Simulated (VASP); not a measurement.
# Fe (Im-3m) in VASP: notebook

Fe is run at these levels: r2SCAN; tasks: single point.

All numbers are computed with VASP 6.6.1; they aren't measurements. Logs are shortened: lines on timing, memory, paths and dates and some standing lists are left out, and cuts for length are marked.

## Step 1: The cell of the first run

Symmetry: Im-3m, No. 229, cubic system. The conventional cell has a = 2.917 Å, b = 2.917 Å, c = 2.917 Å, α = 90.00°, β = 90.00°, γ = 90.00°. Within 3.3 Å of Fe (site symmetry m-3m) lie 14 Fe at 2.53 to 2.92 Å.

## Step 2: Single point, r2SCAN

File POSCAR:

```
Fe
1.0
   -1.4583870000      1.4583870000      1.4583870000
    1.4583870000     -1.4583870000      1.4583870000
    1.4583870000      1.4583870000     -1.4583870000
Fe
1
Direct
    0.0000000000      0.0000000000      0.0000000000
```

File INCAR.step1:

```
ALGO = Normal ; EDIFF = 1E-5
ENCUT = 660 ; GGA = PE
GGA_COMPAT = F ; ISMEAR = -1
LASPH = T ; LCHARG = F
LREAL = F ; LWAVE = T
NBANDS = 10 ; NELM = 120
PREC = Accurate ; SIGMA = 0.1
```

File INCAR.step2:

```
ALGO = Normal ; EDIFF = 1E-6
ENCUT = 660 ; GGA_COMPAT = F
ISIF = 2 ; ISMEAR = -1
ISTART = 1 ; LASPH = T
LCHARG = F ; LMIXTAU = T
LREAL = F ; LWAVE = F
METAGGA = R2SCAN ; NBANDS = 10
NELM = 120 ; PREC = Accurate
SIGMA = 0.1
```

File KPOINTS:

```
k-points
0
Gamma
  9 9 9
```

Potentials or basis: VASP PAW PBE potentials, release 64 (Fe).

Run with:

```console
> cat potpaw_PBE.64/Fe/POTCAR > POTCAR
> cp INCAR.step1 INCAR
> mpirun -np 1 vasp_std > vasp.out
> cp INCAR.step2 INCAR
> mpirun -np 1 vasp_std > vasp.out
```

OUTCAR:

```text
EDIFF = 1E-6
   ENCUT = 660
   ISIF = 2
   ISMEAR = -1
   ISTART = 1
   LASPH = T
   LREAL = F
   METAGGA = R2SCAN
   NELM = 120
   PREC = Accurate

 ion  position               nearest neighbor table
   1  0.000  0.000  0.000-

  LATTYP: Found a body centered cubic cell.
 ALAT       =     2.9167740000

  Lattice vectors:

 A1 = (  -1.4583870000,   1.4583870000,   1.4583870000)
 A2 = (   1.4583870000,  -1.4583870000,   1.4583870000)
 A3 = (   1.4583870000,   1.4583870000,  -1.4583870000)

Analysis of symmetry for initial positions (statically):
=====================================================================
 Subroutine PRICEL returns:
 Original cell was already a primitive cell.

 Routine SETGRP: Setting up the symmetry group for a
 body centered cubic supercell.

 Subroutine GETGRP returns: Found 48 space group operations
 (whereof 48 operations were pure point group operations)
 out of a pool of 48 trial point group operations.

The static configuration has the point symmetry O_h .

Analysis of symmetry for dynamics (positions and initial velocities):
=====================================================================
 Subroutine PRICEL returns:
 Original cell was already a primitive cell.

 Routine SETGRP: Setting up the symmetry group for a
 body centered cubic supercell.

 Subroutine GETGRP returns: Found 48 space group operations
 (whereof 48 operations were pure point group operations)
 out of a pool of 48 trial point group operations.

The dynamic configuration has the point symmetry O_h .

 Subroutine INISYM returns: Found 48 space group operations
 (whereof 48 operations are pure point group operations),
 and found     1 'primitive' translations

----------------------------------------------------------------------------------------

                                     Primitive cell

  volume of cell :      12.4073

  direct lattice vectors                    reciprocal lattice vectors
    -1.458387000  1.458387000  1.458387000     0.000000000  0.342844526  0.342844526
     1.458387000 -1.458387000  1.458387000     0.342844526  0.000000000  0.342844526
     1.458387000  1.458387000 -1.458387000     0.342844526  0.342844526  0.000000000

  length of vectors
     2.526000381  2.526000381  2.526000381     0.484855379  0.484855379  0.484855379

  position of ions in fractional coordinates (direct lattice)
     0.000000000  0.000000000  0.000000000

  ion indices of the primitive-cell ions
   primitive index   ion index
                 1           1

----------------------------------------------------------------------------------------

 KPOINTS: k-points

Automatic generation of k-mesh.
 Grid dimensions read from file:
 generate k-points for:    9    9    9

 Generating k-lattice:

  Cartesian coordinates                     Fractional coordinates (reciprocal lattice)
     0.000000000  0.038093836  0.038093836     0.111111111  0.000000000  0.000000000
     0.038093836  0.000000000  0.038093836     0.000000000  0.111111111  0.000000000
     0.038093836  0.038093836  0.000000000     0.000000000  0.000000000  0.111111111

  Length of vectors
     0.053872820  0.053872820  0.053872820

  Shift w.r.t. Gamma in fractional coordinates (k-lattice)
     0.000000000  0.000000000  0.000000000

 Subroutine IBZKPT returns following result:
 ===========================================

 Found     35 irreducible k-points:

 Following reciprocal coordinates:
            Coordinates               Weight
  0.000000  0.000000  0.000000      1.000000
  0.111111  0.000000  0.000000     12.000000
  0.222222  0.000000  0.000000     12.000000
  0.333333  0.000000  0.000000     12.000000
  0.444444  0.000000  0.000000     12.000000
  0.111111  0.111111  0.000000     24.000000
[... 16 lines left out ...]
 -0.333333  0.444444  0.111111     48.000000
 -0.444444 -0.444444  0.111111     24.000000
 [... further k-points ...]
   k-points           NKPTS =     35   k-points in BZ     NKDIM =     35   number of bands    NBANDS=     10
   number of dos      NEDOS =    301   number of ions     NIONS =      1
   total plane-waves  NPLWV =  13824
   dimension x,y,z NGX =    24 NGY =   24 NGZ =   24
   dimension x,y,z NGXF=    48 NGYF=   48 NGZF=   48
   ions per type =               1
   NGX,Y,Z   is equivalent  to a cutoff of  15.80, 15.80, 15.80 a.u.
   NGXF,Y,Z  is equivalent  to a cutoff of  31.59, 31.59, 31.59 a.u.
 SYSTEM =  unknown system
   PREC   = accura    normal or accurate (medium, high low for compatibility)
   ISTART =      1    job   : 0-new  1-cont  2-samecut
   ICHARG =      0    charge: 1-file 2-atom 10-const
   ISPIN  =      1    spin polarized calculation?
   LNONCOLLINEAR =      F non collinear calculations
   LSORBIT =      F    spin-orbit coupling
   LASPH  =      T    aspherical Exc in radial PAW
   ENCUT  =  660.0 eV  48.51 Ry    6.96 a.u.   5.29  5.29  5.29*2*pi/ulx,y,z
   NELM   =    120;   NELMIN=  2; NELMDL=  0     # of ELM steps
   EDIFF  = 0.1E-05   stopping-criterion for ELM
   LREAL  =      F    real-space projection
   EDIFFG = 0.1E-04   stopping-criterion for IOM
   NSW    =      0    number of steps for IOM
   IBRION =     -1    ionic relax: 0-MD 1-quasi-New 2-CG
   NFREE  =      0    steps in history (QN), initial steepest desc. (CG)
   ISIF   =      2    stress and relaxation
   ISYM   =      2    0-nonsym 1-usesym 2-fastsym
   POTIM  = 0.5000    time-step for ionic-motion
   TEBEG  =    0.0;   TEEND  =   0.0 temperature during run
   PSTRESS=    0.0 pullay stress
   NELECT =       8.0000    total number of electrons
   NUPDOWN=      -1.0000    fix difference up-down
   EMIN   =  10.00;   EMAX   =-10.00  energy-range for DOS
   EFERMI =   0.00;   METHOD = LEGACY
   ISMEAR =    -1;   SIGMA  =   0.10  broadening in eV -4-tet -1-fermi 0-gaus
   EFERMI_NEDOS =   21; number of points for ismear=-14 and -15
   IALGO  =     38    algorithm
   IMIX   =      4    mixing-type and parameters
     AMIX     =   0.40;   BMIX     =  1.00
     AMIX_MAG =   1.60;   BMIX_MAG =  1.00
  volume/ion in A,a.u.               =      12.41        83.73
  Fermi-wavevector in a.u.,A,eV,Ry     =   1.414312  2.672663 27.215459  2.000280
  Thomas-Fermi vector in A             =   2.535868
   LORBIT       =      0    0 simple, 1 ext, 2 COOP (PROOUT), +10 PAW based schemes
   METAGGA = R2SCAN    functional components
   LHFCALC =     F    Hartree Fock is set to
   AEXX    =    0.0000 exact exchange contribution
   IVDW    =     0    specifies the selected vdW correction
   LEPSILON=     F    determine dielectric tensor
   LRPA    =     F    only Hartree local field effects (RPA)
 non-spin polarized calculation
  energy-cutoff  :      660.00
  volume of cell :       12.41
 maximum number of plane-waves:       486
 NGX is ok and might be reduce to    24
   NGX = 11   NGY = 11   NGZ = 11

 number of electron       8.0000000 magnetization

 Free energy of the ion-electron system (eV)
  ---------------------------------------------------
  ext. energy  EPLUGINS =         0.00000000
  ---------------------------------------------------
  free energy    TOTEN  =       -13.03342533 eV

  energy without entropy =      -12.90375970  energy(sigma->0) =      -12.96859252

 E-fermi :   4.8933     XC(G=0): -13.7415

 val. band max:        4.8803272706   @ k =   0.2222   0.1111   0.1111
 cond. band min:       4.9212917603   @ k =   0.0000   0.0000   0.0000
 fundamental gap:      0.0409644897
 Fermi energy:         4.8933467502

 k-point     1 :       0.0000    0.0000    0.0000
  band No.  band energies     occupation
      1      -3.5041      2.00000
      2       3.3550      2.00000
      3       3.3550      2.00000
      4       3.3550      2.00000
      5       4.9213      0.86118
      6       4.9213      0.86117
      7      30.0053      0.00000
      8      30.0053      0.00000
      9      30.0053      0.00000
     10      34.7846      0.00000

 k-point     2 :       0.1111    0.0000    0.0000
  band No.  band energies     occupation
      1      -3.0094      2.00000
      2       3.2240      2.00000
      3       3.3328      2.00000
      4       3.6083      1.99999
      5       4.7996      1.43730
      6       4.9325      0.80684
      7      26.9501      0.00000
      8      29.0780      0.00000
      9      29.5326      0.00000
     10      33.0882      0.00000

 k-point     3 :       0.2222    0.0000    0.0000
  band No.  band energies     occupation
      1      -1.6436      2.00000
      2       2.9021      2.00000
      3       3.2112      2.00000
      4       4.2897      1.99523
      5       4.6699      1.80666
      6       4.9731      0.62104
      7      21.7983      0.00000
      8      26.7250      0.00000
      9      28.7649      0.00000
     10      29.5663      0.00000

 k-point     4 :       0.3333    0.0000    0.0000
  band No.  band energies     occupation
      1      -0.0061      2.00000
      2       2.5517      2.00000
      3       3.4131      2.00000
      4       4.7461      1.62691
      5       5.0418      0.36945
      6       5.1516      0.14048
      7      16.7474      0.00000
      8      24.6175      0.00000
      9      26.7847      0.00000
     10      28.2165      0.00000
[... 222 lines left out ...]
 k-point    22 :      -0.4444    0.4444    0.1111
  band No.  band energies     occupation
      1       0.9816      2.00000
      2       2.6234      2.00000
      3       3.4811      2.00000
      4       4.5953      1.90337
      5       5.7481      0.00039
      6       6.7417      0.00000
      7      13.0497      0.00000
      8      22.5827      0.00000
      9      22.9668      0.00000
     10      31.0266      0.00000

 k-point    23 :      -0.3333    0.4444    0.1111
  band No.  band energies     occupation
      1       1.2880      2.00000
      2       2.5812      2.00000
      3       3.0646      2.00000
      4       4.4234      1.98197
      5       5.3207      0.02747
      6       7.0744      0.00000
      7      15.3126      0.00000
      8      18.7975      0.00000
      9      25.6352      0.00000
     10      29.1612      0.00000

 k-point    24 :      -0.4444   -0.4444    0.1111
  band No.  band energies     occupation
      1       1.4687      2.00000
      2       2.7786      2.00000
      3       2.8696      2.00000
      4       4.5325      1.94726
      5       5.5665      0.00238
      6       8.8256      0.00000
      7      12.4265      0.00000
      8      18.2375      0.00000
      9      25.1001      0.00000
     10      30.4219      0.00000

 [... further k-points ...]

------------------------ aborting loop because EDIFF is reached ----------------------------------------

  FORCE on cell =-STRESS in cart. coord.  units (eV):
  Direction    XX          YY          ZZ          XY          YZ          ZX
  --------------------------------------------------------------------------------------
  -------------------------------------------------------------------------------------
  Total       -2.8037587     -2.8037587     -2.8037587     -0.0000000      0.0000000     -0.0000000
  in kB     -362.0535959   -362.0535959   -362.0535959     -0.0000000      0.0000000     -0.0000000
  external PRESSURE =    -362.0535959 kB  Pullay stress =       0.0000000 kB

 VOLUME and BASIS-vectors are now :
 -----------------------------------------------------------------------------
  energy-cutoff  :      660.00
  volume of cell :       12.41
      direct lattice vectors                 reciprocal lattice vectors
    -1.458387000  1.458387000  1.458387000     0.000000000  0.342844526  0.342844526
     1.458387000 -1.458387000  1.458387000     0.342844526  0.000000000  0.342844526
     1.458387000  1.458387000 -1.458387000     0.342844526  0.342844526  0.000000000

 POSITION                                       TOTAL-FORCE (eV/Angst)
 -----------------------------------------------------------------------------------
      0.00000      0.00000      0.00000         0.000000     -0.000000      0.000000
 -----------------------------------------------------------------------------------
    total drift:                                0.000000      0.000000      0.000000

  FREE ENERGIE OF THE ION-ELECTRON SYSTEM (eV)
  ---------------------------------------------------
  free  energy   TOTEN  =       -13.0334253341 eV

  energy  without entropy=      -12.9037597025  energy(sigma->0) =      -12.96859252
```

Wall time 10 s (1 thread of Intel Xeon 6975P-C (Granite Rapids), shared host); peak memory 0.14 GiB.

Results:

| Item | Value |
| --- | --- |
| Free energy | -13.0334 eV |
| Pressure | -36.2 GPa |
| Band gap on the k mesh | zero (band 4 reaches 5.45 eV, above the bottom of band 5 at 4.23 eV) |

Caveat: the PAW data sets were made with another functional, which shifts forces and pressure a little; the run has no spin polarisation. Spin polarisation is off, so any magnetic state and its effect on volume and gap are missing.

(Continued in part 2 of 2.)
